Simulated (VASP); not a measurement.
# TaNb2O5 (Cmcm) in VASP: single point with PBE

Aim: the single point of TaNb2O5 with PBE.

Program: VASP 6.6.1. These are calculated values, not measurements. Logs are shortened: lines on timing, memory, paths and dates and some standing lists are left out, and cuts for length are marked.

## Step 1: The cell of the first run

Symmetry: Cmcm, No. 63, orthorhombic system. Conventional cell: a = 3.784 Å, b = 9.539 Å, c = 11.503 Å, α = 90.00°, β = 90.00°, γ = 90.00°. Within 2.5 Å of Ta (site symmetry m2m) lie 6 O at 1.91 to 2.18 Å. Within 2.8 Å of Nb (site symmetry m) lie 6 O at 2.08 to 2.77 Å and 1 Nb at 2.67 Å. Within 2.5 Å of O (site symmetry m) lie 1 Ta at 1.91 Å and 2 Nb at 2.10 to 2.11 Å. Within 2.9 Å of O (site symmetry m) lie 3 Nb at 2.08 to 2.29 Å and 1 Ta at 2.18 Å and 5 O at 2.69 to 2.87 Å. Within 2.8 Å of O (site symmetry m2m) lie 2 Ta at 1.98 Å and 4 O at 2.69 Å and 2 Nb at 2.77 Å.

## Step 2: Single point, PBE, collinear spin

INCAR reads:

```
PREC = Accurate ; ENCUT = 520
EDIFF = 1E-6 ; ISMEAR = 0
SIGMA = 0.1 ; LREAL = Auto
LASPH = T ; NELM = 150
ALGO = Normal ; ISIF = 2
LWAVE = F ; LCHARG = F
ISPIN = 2 ; MAGMOM = 1 1 0 0 0 0 0 0 0 0 0 0 0 0 0 0
LORBIT = 11 ; LMAXMIX = 4
GGA = PE ; NBANDS = 85
KPAR = 2
```

KPOINTS reads:

```
regular mesh
0
Gamma
  6 6 2
```

POSCAR reads:

```
TaNb2O5
1.0
    1.8919190710     -4.7696692363      0.0000000000
    1.8919190710      4.7696692363      0.0000000000
    0.0000000000      0.0000000000     11.5033174520
Ta Nb O
2 4 10
Direct
    0.8109719444      0.1890280556      0.7500000000
    0.1890280556      0.8109719444      0.2500000000
    0.1355818387      0.8644181613      0.5290032362
    0.1355818387      0.8644181613      0.9709967638
    0.8644181613      0.1355818387      0.0290032362
    0.8644181613      0.1355818387      0.4709967638
    0.9566621537      0.0433378463      0.6363088619
    0.9566621537      0.0433378463      0.8636911381
    0.0433378463      0.9566621537      0.1363088619
    0.0433378463      0.9566621537      0.3636911381
    0.3225626100      0.6774373900      0.4042251730
    0.6774373900      0.3225626100      0.9042251730
    0.6774373900      0.3225626100      0.5957748270
    0.3225626100      0.6774373900      0.0957748270
    0.7485312772      0.2514687228      0.2500000000
    0.2514687228      0.7485312772      0.7500000000
```

Potentials or basis: VASP PAW PBE potentials, release 64 (Ta_pv, Nb_sv, O).

On the command line:

```bash
> cat potpaw_PBE.64/Ta_pv/POTCAR potpaw_PBE.64/Nb_sv/POTCAR potpaw_PBE.64/O/POTCAR > POTCAR
> mpirun -np 2 vasp_std > vasp.out
```

OUTCAR:

```text
PREC = Accurate
   ENCUT = 520
   EDIFF = 1E-6
   ISMEAR = 0
   LREAL = Auto
   LASPH = T
   NELM = 150
   ISIF = 2
   ISPIN = 2
   LORBIT = 11
   GGA = PE

 ion  position               nearest neighbor table
   1  0.811  0.189  0.750-   7 1.91   8 1.91  16 1.98  16 1.98  13 2.18  12 2.18   6 3.25   5 3.25

   2  0.189  0.811  0.250-   9 1.91  10 1.91  15 1.98  15 1.98  14 2.18  11 2.18   4 3.25   3 3.25

   3  0.136  0.864  0.529-  13 2.08  13 2.08  10 2.10   7 2.11  11 2.29   6 2.67   6 2.96   6 2.96
                             2 3.25
   4  0.136  0.864  0.971-  12 2.08  12 2.08   9 2.10   8 2.11  14 2.29   5 2.67   5 2.96   5 2.96
                             2 3.25
   5  0.864  0.136  0.029-  14 2.08  14 2.08   8 2.10   9 2.11  12 2.29   4 2.67   4 2.96   4 2.96
                             1 3.25
   6  0.864  0.136  0.471-  11 2.08  11 2.08   7 2.10  10 2.11  13 2.29   3 2.67   3 2.96   3 2.96
                             1 3.25
   7  0.957  0.043  0.636-   1 1.91   6 2.10   3 2.11
   8  0.957  0.043  0.864-   1 1.91   5 2.10   4 2.11
   9  0.043  0.957  0.136-   2 1.91   4 2.10   5 2.11
  10  0.043  0.957  0.364-   2 1.91   3 2.10   6 2.11
  11  0.323  0.677  0.404-   6 2.08   6 2.08   2 2.18   3 2.29
  12  0.677  0.323  0.904-   4 2.08   4 2.08   1 2.18   5 2.29
  13  0.677  0.323  0.596-   3 2.08   3 2.08   1 2.18   6 2.29
  14  0.323  0.677  0.096-   5 2.08   5 2.08   2 2.18   4 2.29
  15  0.749  0.251  0.250-   2 1.98   2 1.98
  16  0.251  0.749  0.750-   1 1.98   1 1.98

  LATTYP: Found a base centered orthorhombic cell.
 ALAT       =     3.7838381420
 B/A-ratio  =     2.5210746640
 C/A-ratio  =     3.0401187948

  Lattice vectors:

 A1 = (   1.8919190710,  -4.7696692363,   0.0000000000)
 A2 = (   1.8919190710,   4.7696692363,   0.0000000000)
 A3 = (   0.0000000000,   0.0000000000,  11.5033174520)

Analysis of symmetry for initial positions (statically):
=====================================================================
 Subroutine PRICEL returns:
 Original cell was already a primitive cell.

 Routine SETGRP: Setting up the symmetry group for a
 base centered orthorhombic supercell.

 Subroutine GETGRP returns: Found  8 space group operations
 (whereof  4 operations were pure point group operations)
 out of a pool of  8 trial point group operations.

The static configuration has the point symmetry C_2h.
 The point group associated with its full space group is D_2h.

Analysis of symmetry for dynamics (positions and initial velocities):
=====================================================================
 Subroutine PRICEL returns:
 Original cell was already a primitive cell.

 Routine SETGRP: Setting up the symmetry group for a
 base centered orthorhombic supercell.

 Subroutine GETGRP returns: Found  8 space group operations
 (whereof  4 operations were pure point group operations)
 out of a pool of  8 trial point group operations.

The dynamic configuration has the point symmetry C_2h.
 The point group associated with its full space group is D_2h.

Analysis of structural, dynamic, and magnetic symmetry:
=====================================================================
 Subroutine PRICEL returns:
 Original cell was already a primitive cell.

 Routine SETGRP: Setting up the symmetry group for a
 base centered orthorhombic supercell.

 Subroutine GETGRP returns: Found  8 space group operations
 (whereof  4 operations were pure point group operations)
 out of a pool of  8 trial point group operations.

The overall configuration has the point symmetry C_2h.
 The point group associated with its full space group is D_2h.

 Subroutine INISYM returns: Found  8 space group operations
 (whereof  4 operations are pure point group operations),
 and found     1 'primitive' translations

----------------------------------------------------------------------------------------

                                     Primitive cell

  volume of cell :     207.6079

  direct lattice vectors                    reciprocal lattice vectors
     1.891919071 -4.769669236  0.000000000     0.264281918 -0.104829072  0.000000000
     1.891919071  4.769669236  0.000000000     0.264281918  0.104829072  0.000000000
     0.000000000  0.000000000 11.503317452     0.000000000  0.000000000  0.086931444

[... 99 lines left out ...]
   NGX,Y,Z   is equivalent  to a cutoff of  12.96, 12.96, 13.01 a.u.
   NGXF,Y,Z  is equivalent  to a cutoff of  25.92, 25.92, 26.01 a.u.
 SYSTEM =  unknown system
   PREC   = accura    normal or accurate (medium, high low for compatibility)
   ISTART =      0    job   : 0-new  1-cont  2-samecut
   ICHARG =      2    charge: 1-file 2-atom 10-const
   ISPIN  =      2    spin polarized calculation?
   LNONCOLLINEAR =      F non collinear calculations
   LSORBIT =      F    spin-orbit coupling
   LASPH  =      T    aspherical Exc in radial PAW
   ENCUT  =  520.0 eV  38.22 Ry    6.18 a.u.   9.54  9.54 21.39*2*pi/ulx,y,z
   NELM   =    150;   NELMIN=  2; NELMDL= -5     # of ELM steps
   EDIFF  = 0.1E-05   stopping-criterion for ELM
   LREAL  =      T    real-space projection
   EDIFFG = 0.1E-04   stopping-criterion for IOM
   NSW    =      0    number of steps for IOM
   IBRION =     -1    ionic relax: 0-MD 1-quasi-New 2-CG
   NFREE  =      0    steps in history (QN), initial steepest desc. (CG)
   ISIF   =      2    stress and relaxation
   ISYM   =      2    0-nonsym 1-usesym 2-fastsym
   POTIM  = 0.5000    time-step for ionic-motion
   TEBEG  =    0.0;   TEEND  =   0.0 temperature during run
   PSTRESS=    0.0 pullay stress
   NELECT =     134.0000    total number of electrons
   NUPDOWN=      -1.0000    fix difference up-down
   EMIN   =  10.00;   EMAX   =-10.00  energy-range for DOS
   EFERMI =   0.00;   METHOD = LEGACY
   ISMEAR =     0;   SIGMA  =   0.10  broadening in eV -4-tet -1-fermi 0-gaus
   EFERMI_NEDOS =   21; number of points for ismear=-14 and -15
   IALGO  =     38    algorithm
   IMIX   =      4    mixing-type and parameters
     AMIX     =   0.40;   BMIX     =  1.00
     AMIX_MAG =   1.60;   BMIX_MAG =  1.00
  volume/ion in A,a.u.               =      12.98        87.56
  Fermi-wavevector in a.u.,A,eV,Ry     =   1.414800  2.673585 27.234234  2.001660
  Thomas-Fermi vector in A             =   2.536305
   LORBIT       =     11    0 simple, 1 ext, 2 COOP (PROOUT), +10 PAW based schemes
   GGA     = PE    functional components
   LHFCALC =     F    Hartree Fock is set to
   AEXX    =    0.0000 exact exchange contribution
   IVDW    =     0    specifies the selected vdW correction
   LEPSILON=     F    determine dielectric tensor
   LRPA    =     F    only Hartree local field effects (RPA)
 spin polarized calculation
 Gauss-broadening in eV      SIGMA  =   0.10
  energy-cutoff  :      520.00
  volume of cell :      207.61
 maximum number of plane-waves:      5620
 NGX is ok and might be reduce to    40

 number of electron     133.9999999 magnetization       0.0009071

 Free energy of the ion-electron system (eV)
  ---------------------------------------------------
  ext. energy  EPLUGINS =         0.00000000
  ---------------------------------------------------
  free energy    TOTEN  =      -150.47092451 eV

  energy without entropy =     -150.45593258  energy(sigma->0) =     -150.46342854

 E-fermi :   7.6193     XC(G=0): -11.0204

 val. band max:        7.5915587294   @ k =   0.1667   0.0000   0.0000
 cond. band min:       7.6466950094   @ k =   0.1667   0.0000   0.5000
 fundamental gap:      0.0551362800
 Fermi energy:         7.6192786572

 spin component 1

 k-point     1 :       0.0000    0.0000    0.0000
  band No.  band energies     occupation
      1     -48.7360      1.00000
      2     -48.7360      1.00000
      3     -48.5477      1.00000
      4     -48.5477      1.00000
      5     -29.8138      1.00000
      6     -29.8084      1.00000
[... 1957 lines left out ...]
     78       9.5805      0.00000
     79       9.9531      0.00000

 [... further k-points ...]

 spin component 2

 k-point     1 :       0.0000    0.0000    0.0000
  band No.  band energies     occupation
      1     -48.7360      1.00000
      2     -48.7359      1.00000
      3     -48.5477      1.00000
      4     -48.5477      1.00000
      5     -29.8137      1.00000
      6     -29.8083      1.00000
[... 1957 lines left out ...]
     78       9.5806      0.00000
     79       9.9532      0.00000

 [... further k-points ...]

 [bands above 79 left out]

------------------------ aborting loop because EDIFF is reached ----------------------------------------

  FORCE on cell =-STRESS in cart. coord.  units (eV):
  Direction    XX          YY          ZZ          XY          YZ          ZX
  --------------------------------------------------------------------------------------
  -------------------------------------------------------------------------------------
  Total        0.3476260      0.4997367      0.3596789      0.0000000      0.0000000      0.0000000
  in kB        2.6827424      3.8566295      2.7757583      0.0000000      0.0000000      0.0000000
  external PRESSURE =       3.1050434 kB  Pullay stress =       0.0000000 kB

 VOLUME and BASIS-vectors are now :
 -----------------------------------------------------------------------------
  energy-cutoff  :      520.00
  volume of cell :      207.61
      direct lattice vectors                 reciprocal lattice vectors
     1.891919071 -4.769669236  0.000000000     0.264281918 -0.104829072  0.000000000
     1.891919071  4.769669236  0.000000000     0.264281918  0.104829072  0.000000000
     0.000000000  0.000000000 11.503317452     0.000000000  0.000000000  0.086931444

 POSITION                                       TOTAL-FORCE (eV/Angst)
 -----------------------------------------------------------------------------------
      1.89192     -2.96647      8.62749         0.000000      0.108987     -0.000000
      1.89192      2.96647      2.87583         0.000000     -0.108987      0.000000
      1.89192      3.47631      6.08529         0.000000      0.012111      0.034593
      1.89192      3.47631     11.16968         0.000000      0.012111     -0.034593
      1.89192     -3.47631      0.33363         0.000000     -0.012111      0.034593
      1.89192     -3.47631      5.41803         0.000000     -0.012111     -0.034593
[... 8 lines left out ...]
      1.89192     -2.37082      2.87583         0.000000     -0.039320     -0.000000
      1.89192      2.37082      8.62749         0.000000      0.039320      0.000000
 -----------------------------------------------------------------------------------
    total drift:                                0.000000     -0.000000      0.000000

  FREE ENERGIE OF THE ION-ELECTRON SYSTEM (eV)
  ---------------------------------------------------
  free  energy   TOTEN  =      -150.4709245052 eV

  energy  without entropy=     -150.4559325751  energy(sigma->0) =     -150.46342854

 total charge

# of ion       s       p       d       tot
------------------------------------------
    1        0.341   6.311   2.188   8.840
    2        0.341   6.311   2.188   8.840
    3        2.142   6.019   2.473  10.634
    4        2.142   6.019   2.473  10.634
    5        2.142   6.019   2.473  10.634
    6        2.142   6.019   2.473  10.634
[... 8 lines left out ...]
   15        1.565   3.509   0.000   5.074
   16        1.565   3.509   0.000   5.074
--------------------------------------------------
tot         24.891  71.698  14.269 110.858

 magnetization (x)

# of ion       s       p       d       tot
------------------------------------------
    1        0.000   0.000   0.000   0.000
    2        0.000   0.000   0.000   0.000
    3        0.000   0.000   0.000   0.000
    4        0.000   0.000   0.000   0.000
    5        0.000   0.000   0.000   0.000
    6        0.000   0.000   0.000   0.000
[... 8 lines left out ...]
   15       -0.000  -0.000   0.000  -0.000
   16       -0.000  -0.000   0.000  -0.000
--------------------------------------------------
tot          0.000  -0.000   0.000  -0.000
```

Run time: 16 min. Hardware: 2 MPI ranks of Intel Xeon 6975P-C (Granite Rapids), shared host; peak memory 0.83 GiB.

Results:

```
Free energy                                           : -150.4709 eV
Pressure                                              : 0.3 GPa
Largest force                                         : 0.151 eV/Å
Band gap on the k mesh                                : zero (filled and empty bands overlap)
Net moment                                            : 0.00 μB per cell
Valence electrons inside the program's atomic spheres : Ta 8.84; Nb 10.63; O 5.07, 5.05 (each value once)
```

Forces on the atoms (eV/Å):
```
Ta   0.000  0.109  0.000
Ta   0.000 -0.109  0.000
Nb   0.000  0.012  0.035
Nb   0.000  0.012 -0.035
Nb   0.000 -0.012  0.035
Nb   0.000 -0.012 -0.035
O    0.000 -0.101 -0.112
O    0.000 -0.101  0.112
O    0.000  0.101 -0.112
O    0.000  0.101  0.112
O    0.000 -0.024  0.046
O    0.000  0.024  0.046
O    0.000  0.024 -0.046
O    0.000 -0.024 -0.046
O    0.000 -0.039  0.000
O    0.000  0.039  0.000
```

Caveat: spin-orbit coupling is left out, which moves the levels of the heavy elements.

The gap in the log of VASP goes by the Fermi energy; the results here count the filled bands.